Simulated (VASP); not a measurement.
Si, 8 atoms in the cell. The structure is cubic, space group Fd-3m (No. 227). Conventional cell: a = 5.470 Å, b = 5.470 Å, c = 5.470 Å, α = 90.00°, β = 90.00°, γ = 90.00°. Within 3.1 Å of Si (site symmetry -43m) lie 4 Si at 2.37 Å. 

- Program: VASP 6.6.1
- Task: single point
- Functional: PBE
- Potentials or basis: VASP PAW PBE potentials, release 64 (Si)
- Cutoff: 500 eV
- k mesh: 3 × 3 × 3
- Occupations: gaussian, width 0.01 eV
- Spin: no spin polarisation
- Dipole correction: no
- Further INCAR settings: ALGO = Normal; EDIFF = 1e-06; NBANDS = 26

Potentials or basis: VASP PAW PBE potentials, release 64 (Si).

Command:

```console
$ cat potpaw_PBE.64/Si/POTCAR > POTCAR
$ mpirun -np 1 vasp_std > vasp.out
```

Hardware: 1 thread of Intel(R) Xeon(R) Processor (Emerald Rapids) (shared host).

Q: Estimate the wall time of this run.

A: Run time: 14 s on 1 thread of Intel(R) Xeon(R) Processor (Emerald Rapids) (shared host), peak memory 0.23 GiB. Counts: scf iterations 11, k points 4.
